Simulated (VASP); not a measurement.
# HfC (Pmm2) in VASP: single point with HF

Aim: the single point of HfC with HF.

All numbers are computed with VASP 6.6.1; they aren't measurements. Logs are shortened: lines on timing, memory, paths and dates and some standing lists are left out, and cuts for length are marked.

## 1. The cell of the first run

It takes space group Pmm2 (No. 25, orthorhombic). Conventional cell: a = 2.439 Å, b = 4.695 Å, c = 2.562 Å, α = 90.00°, β = 90.00°, γ = 90.00°. Within 3.2 Å of Hf (site symmetry mm2) lie 4 C at 2.43 to 3.03 Å and 4 Hf at 2.44 to 2.56 Å. C (site symmetry mm2) has 4 Hf at 2.43 to 3.03 Å and 4 C at 2.44 to 2.56 Å within 3.2 Å.

## 2. Single point, HF

File POSCAR:

```
HfC
1.0
    2.4394258800      0.0000000000      0.0000000000
    0.0000000000      4.6949966100      0.0000000000
    0.0000000000      0.0000000000      2.5622747300
Hf C
1 1
Direct
    0.0000000000      0.0000000000      0.0000000000
    0.0000000000      0.5000000000      0.7500000000
```

File INCAR.step1:

```
SYSTEM = HfC
  ALGO = Normal
  EDIFF = 1E-5
  ENCUT = 520
  GGA = PE
  GGA_COMPAT = .FALSE.
  ISIF = 2
  ISMEAR = -1
  LASPH = .TRUE.
  LCHARG = .FALSE.
  LREAL = .FALSE.
  LWAVE = .TRUE.
  NBANDS = 14
  NELM = 120
  PREC = Accurate
  SIGMA = 0.05
```

File INCAR.step2:

```
SYSTEM = HfC
  AEXX = 1.0
  AGGAC = 0.0
  ALDAC = 0.0
  ALGO = Normal
  EDIFF = 1E-6
  ENCUT = 520
  GGA = PE
  GGA_COMPAT = .FALSE.
  ISIF = 2
  ISMEAR = -1
  ISTART = 1
  LASPH = .TRUE.
  LCHARG = .FALSE.
  LHFCALC = .TRUE.
  LREAL = .FALSE.
  LWAVE = .FALSE.
  NBANDS = 14
  NELM = 120
  PREC = Accurate
  PRECFOCK = Normal
  SIGMA = 0.05
```

File KPOINTS:

```
k-points
0
G
  6 3 5
  0 0 0
```

Potentials or basis: VASP PAW PBE potentials, release 64 (Hf_pv, C).

The run is started by

```console
$ cat potpaw_PBE.64/Hf_pv/POTCAR potpaw_PBE.64/C/POTCAR > POTCAR
$ cp INCAR.step1 INCAR
$ mpirun -np 1 vasp_std > vasp.out
$ cp INCAR.step2 INCAR
$ mpirun -np 1 vasp_std > vasp.out
```

OUTCAR:

```text
SYSTEM = HfC
   AEXX = 1.0
   EDIFF = 1E-6
   ENCUT = 520
   GGA = PE
   ISIF = 2
   ISMEAR = -1
   ISTART = 1
   LASPH = .TRUE.
   LHFCALC = .TRUE.
   LREAL = .FALSE.
   NELM = 120
   PREC = Accurate
   PRECFOCK = Normal

 ion  position               nearest neighbor table
   1  0.000  0.000  0.000-   2 2.43   2 2.43
   2  0.000  0.500  0.750-   1 2.43   1 2.43

  LATTYP: Found a simple orthorhombic cell.
 ALAT       =     2.4394258800
 B/A-ratio  =     1.0503597387
 C/A-ratio  =     1.9246317949

  Lattice vectors:

 A1 = (  -2.4394258800,   0.0000000000,   0.0000000000)
 A2 = (   0.0000000000,   0.0000000000,   2.5622747300)
 A3 = (   0.0000000000,   4.6949966100,   0.0000000000)

Analysis of symmetry for initial positions (statically):
=====================================================================
 Subroutine PRICEL returns:
 Original cell was already a primitive cell.

 Routine SETGRP: Setting up the symmetry group for a
 simple orthorhombic supercell.

 Subroutine GETGRP returns: Found  4 space group operations
 (whereof  4 operations were pure point group operations)
 out of a pool of  8 trial point group operations.

The static configuration has the point symmetry C_2v.

Analysis of symmetry for dynamics (positions and initial velocities):
=====================================================================
 Subroutine PRICEL returns:
 Original cell was already a primitive cell.

 Routine SETGRP: Setting up the symmetry group for a
 simple orthorhombic supercell.

 Subroutine GETGRP returns: Found  4 space group operations
 (whereof  4 operations were pure point group operations)
 out of a pool of  8 trial point group operations.

The dynamic configuration has the point symmetry C_2v.

 Subroutine INISYM returns: Found  4 space group operations
 (whereof  4 operations are pure point group operations),
 and found     1 'primitive' translations

----------------------------------------------------------------------------------------

                                     Primitive cell

  volume of cell :      29.3460

  direct lattice vectors                    reciprocal lattice vectors
     2.439425880  0.000000000  0.000000000     0.409932521  0.000000000  0.000000000
     0.000000000  4.694996610  0.000000000     0.000000000  0.212992699  0.000000000
     0.000000000  0.000000000  2.562274730     0.000000000  0.000000000  0.390278212

  length of vectors
     2.439425880  4.694996610  2.562274730     0.409932521  0.212992699  0.390278212

  position of ions in fractional coordinates (direct lattice)
     0.000000000  0.000000000  0.000000000
     0.000000000  0.500000000  0.750000000

  ion indices of the primitive-cell ions
   primitive index   ion index
                 1           1
                 2           2

----------------------------------------------------------------------------------------

 KPOINTS: k-points

Automatic generation of k-mesh.
 Grid dimensions read from file:
 generate k-points for:    6    3    5

 Generating k-lattice:

  Cartesian coordinates                     Fractional coordinates (reciprocal lattice)
     0.068322087  0.000000000  0.000000000     0.166666667  0.000000000  0.000000000
     0.000000000  0.070997566  0.000000000     0.000000000  0.333333333  0.000000000
     0.000000000  0.000000000  0.078055642     0.000000000  0.000000000  0.200000000

  Length of vectors
     0.068322087  0.070997566  0.078055642

  Shift w.r.t. Gamma in fractional coordinates (k-lattice)
     0.000000000  0.000000000  0.000000000

 Subroutine IBZKPT returns following result:
 ===========================================

 Found     24 irreducible k-points:

 Following reciprocal coordinates:
            Coordinates               Weight
  0.000000  0.000000  0.000000      1.000000
  0.166667  0.000000  0.000000      2.000000
  0.333333  0.000000  0.000000      2.000000
  0.500000  0.000000  0.000000      1.000000
  0.000000  0.333333  0.000000      2.000000
  0.166667  0.333333  0.000000      4.000000
[... 16 lines left out ...]
  0.333333  0.333333  0.400000      8.000000
  0.500000  0.333333  0.400000      4.000000
   k-points           NKPTS =     24   k-points in BZ     NKDIM =     90   number of bands    NBANDS=     14
   number of dos      NEDOS =    301   number of ions     NIONS =      2
   total plane-waves  NPLWV =  12960
   dimension x,y,z NGX =    18 NGY =   36 NGZ =   20
   dimension x,y,z NGXF=    36 NGYF=   72 NGZF=   40
   ions per type =               1   1
   NGX,Y,Z   is equivalent  to a cutoff of  12.27, 12.75, 12.98 a.u.
   NGXF,Y,Z  is equivalent  to a cutoff of  24.53, 25.49, 25.95 a.u.
 SYSTEM =  HfC
   PREC   = accura    normal or accurate (medium, high low for compatibility)
   ISTART =      1    job   : 0-new  1-cont  2-samecut
   ICHARG =      0    charge: 1-file 2-atom 10-const
   ISPIN  =      1    spin polarized calculation?
   LNONCOLLINEAR =      F non collinear calculations
   LSORBIT =      F    spin-orbit coupling
   LASPH  =      T    aspherical Exc in radial PAW
   ENCUT  =  520.0 eV  38.22 Ry    6.18 a.u.   4.54  8.73  4.76*2*pi/ulx,y,z
   NELM   =    120;   NELMIN=  2; NELMDL=  0     # of ELM steps
   EDIFF  = 0.1E-05   stopping-criterion for ELM
   LREAL  =      F    real-space projection
   EDIFFG = 0.1E-04   stopping-criterion for IOM
   NSW    =      0    number of steps for IOM
   IBRION =     -1    ionic relax: 0-MD 1-quasi-New 2-CG
   NFREE  =      0    steps in history (QN), initial steepest desc. (CG)
   ISIF   =      2    stress and relaxation
   ISYM   =      3    0-nonsym 1-usesym 2-fastsym
   POTIM  = 0.5000    time-step for ionic-motion
   TEBEG  =    0.0;   TEEND  =   0.0 temperature during run
   PSTRESS=    0.0 pullay stress
   NELECT =      14.0000    total number of electrons
   NUPDOWN=      -1.0000    fix difference up-down
   EMIN   =  10.00;   EMAX   =-10.00  energy-range for DOS
   EFERMI =   0.00;   METHOD = LEGACY
   ISMEAR =    -1;   SIGMA  =   0.05  broadening in eV -4-tet -1-fermi 0-gaus
   EFERMI_NEDOS =   21; number of points for ismear=-14 and -15
   IALGO  =     38    algorithm
   IMIX   =      1    mixing-type and parameters
     AMIX     =   0.40;   BMIX     =  1.00
     AMIX_MAG =   1.60;   BMIX_MAG =  1.00
  volume/ion in A,a.u.               =      14.67        99.02
  Fermi-wavevector in a.u.,A,eV,Ry     =   1.279189  2.417316 22.263539  1.636324
  Thomas-Fermi vector in A             =   2.411689
   LORBIT       =      0    0 simple, 1 ext, 2 COOP (PROOUT), +10 PAW based schemes
   GGA     = PE    functional components
   LHFCALC =     T    Hartree Fock is set to
   PRECFOCK=normal    Normal, Fast or Accurate (Low or Medium for compatibility)
   ENCUT4O =  -1.0   cutoff for four orbital integrals eV
   NKREDX  =     1    reduce k-point grid by
   NKREDY  =     1    reduce k-point grid by
   NKREDZ  =     1    reduce k-point grid by
   AEXX    =    1.0000 exact exchange contribution
   HFSCREEN=    0.0000 screening length (either q_TF or 0.3 A-1)
   HFSCREENC=   0.0000 screening length for correlation (either q_TF or 0.3 A-1)
   ENCUTFOCK=  -1.0 apply spherical cutoff to Coloumb kernel
   IVDW    =     0    specifies the selected vdW correction
   LEPSILON=     F    determine dielectric tensor
   LRPA    =     F    only Hartree local field effects (RPA)
 non-spin polarized calculation
  energy-cutoff  :      520.00
  volume of cell :       29.35
 maximum number of plane-waves:       808
  NGX = 14; NGY = 28; NGZ = 16

 number of electron      14.0000001 magnetization

 Free energy of the ion-electron system (eV)
  ---------------------------------------------------
  ext. energy  EPLUGINS =         0.00000000
  ---------------------------------------------------
  free energy    TOTEN  =       -26.33811117 eV

  energy without entropy =      -26.33561182  energy(sigma->0) =      -26.33686150

 E-fermi :   6.5982     XC(G=0):   0.0000

 val. band max:        5.3734113975   @ k =   0.5000   0.0000   0.4000
 cond. band min:       6.6531553753   @ k =   0.1667   0.0000   0.4000
 fundamental gap:      1.2797439778
 Fermi energy:         6.5982244209

 k-point     1 :       0.0000    0.0000    0.0000
  band No.  band energies     occupation
      1     -35.4081      2.00000
      2     -33.7662      2.00000
      3     -33.1705      2.00000
      4     -14.8124      2.00000
      5      -3.5255      2.00000
      6      -2.0869      2.00000
      7      -0.1211      2.00000
      8      14.0828      0.00000
      9      16.2635      0.00000
     10      16.6100      0.00000
     11      17.3282      0.00000
     12      18.7347      0.00000
     13      21.8398      0.00000
     14      21.9822      0.00000

 k-point     2 :       0.1667    0.0000    0.0000
  band No.  band energies     occupation
      1     -35.2476      2.00000
      2     -34.6596      2.00000
      3     -33.6337      2.00000
      4     -14.0482      2.00000
      5      -1.8393      2.00000
      6      -1.6195      2.00000
      7       2.7257      2.00000
      8      12.6084      0.00000
      9      13.8132      0.00000
     10      14.5424      0.00000
     11      16.6395      0.00000
     12      18.0847      0.00000
     13      18.7093      0.00000
     14      24.7475      0.00000

 k-point     3 :       0.3333    0.0000    0.0000
  band No.  band energies     occupation
      1     -37.1127      2.00000
      2     -34.9055      2.00000
      3     -33.3678      2.00000
      4     -12.0247      2.00000
      5      -0.3239      2.00000
      6       0.7767      2.00000
      7       2.2301      2.00000
      8       8.4876      0.00000
      9      13.1505      0.00000
     10      14.5880      0.00000
     11      15.6728      0.00000
     12      17.6055      0.00000
     13      18.9195      0.00000
     14      26.1766      0.00000
[... 324 lines left out ...]
 k-point    23 :       0.3333    0.3333    0.4000
  band No.  band energies     occupation
      1     -36.5678      2.00000
      2     -36.3841      2.00000
      3     -34.5296      2.00000
      4      -8.5887      2.00000
      5      -1.1468      2.00000
      6       0.2321      2.00000
      7       2.2902      2.00000
      8       4.1524      2.00000
      9      12.2651      0.00000
     10      12.8155      0.00000
     11      17.2142      0.00000
     12      17.5230      0.00000
     13      21.0686      0.00000
     14      22.1242      0.00000

 k-point    24 :       0.5000    0.3333    0.4000
  band No.  band energies     occupation
      1     -37.5466      2.00000
      2     -36.1394      2.00000
      3     -34.3648      2.00000
      4      -6.9921      2.00000
      5      -3.0325      2.00000
      6       0.4326      2.00000
      7       0.9151      2.00000
      8       3.3587      2.00000
      9      10.5060      0.00000
     10      13.4310      0.00000
     11      18.2132      0.00000
     12      18.4431      0.00000
     13      21.9094      0.00000
     14      22.3968      0.00000

------------------------ aborting loop because EDIFF is reached ----------------------------------------

  FORCE on cell =-STRESS in cart. coord.  units (eV):
  Direction    XX          YY          ZZ          XY          YZ          ZX
  --------------------------------------------------------------------------------------
  -------------------------------------------------------------------------------------
  Total       12.4092526    -11.5556468      6.4868331      0.0000000      0.0000000      0.0000000
  in kB      677.4973574   -630.8937692    354.1560822      0.0000000      0.0000000      0.0000000
  external PRESSURE =     133.5865568 kB  Pullay stress =       0.0000000 kB

 VOLUME and BASIS-vectors are now :
 -----------------------------------------------------------------------------
  energy-cutoff  :      520.00
  volume of cell :       29.35
      direct lattice vectors                 reciprocal lattice vectors
     2.439425880  0.000000000  0.000000000     0.409932521  0.000000000  0.000000000
     0.000000000  4.694996610  0.000000000     0.000000000  0.212992699  0.000000000
     0.000000000  0.000000000  2.562274730     0.000000000  0.000000000  0.390278212

 POSITION                                       TOTAL-FORCE (eV/Angst)
 -----------------------------------------------------------------------------------
      0.00000      0.00000      0.00000         0.000000      0.000000     -0.226460
      0.00000      2.34750      1.92171         0.000000      0.000000      0.226460
 -----------------------------------------------------------------------------------
    total drift:                               -0.000000     -0.000000     -0.000225

  FREE ENERGIE OF THE ION-ELECTRON SYSTEM (eV)
  ---------------------------------------------------
  free  energy   TOTEN  =       -26.3381111711 eV

  energy  without entropy=      -26.3356118229  energy(sigma->0) =      -26.33686150
```

Run time: 14 min. Hardware: 1 thread of Oxide Virtual Turin-like, shared host; peak memory 0.12 GiB.

What came out:

```
Free energy            : -26.3381 eV
Pressure               : 13.4 GPa
Largest force          : 0.226 eV/Å
Band gap on the k mesh : zero (bands 7 and 8 overlap by 4.72 eV)
```

Forces on the atoms (eV/Å):
```
Hf   0.000  0.000 -0.226
C    0.000  0.000  0.226
```

Stress tensor (GPa, compression positive):
```
 67.75   0.00   0.00
  0.00 -63.09   0.00
  0.00   0.00  35.42
```

Levels at points of the mesh, in eV from the Fermi level:
| k point | band 4 | band 5 | band 6 | band 7 | band 8 | band 9 | band 10 | band 11 |
| --- | --- | --- | --- | --- | --- | --- | --- | --- |
| (0.00, 0.00, 0.00) | -21.41 | -10.12 | -8.69 | -6.72 | 7.48 | 9.67 | 10.01 | 10.73 |
| (0.50, 0.00, 0.00) | -17.00 | -7.95 | -5.13 | -3.91 | -3.82 | 6.27 | 7.98 | 9.77 |

Caveat: the k points lie up to 0.49 Å⁻¹ apart, too coarse for converged energies and pressures of a metal; the PAW data sets were made with another functional, which shifts forces and pressure a little; spin-orbit coupling is left out, which moves the levels of the heavy elements.

The gap in the log of VASP goes by the Fermi energy; the results here count the filled bands.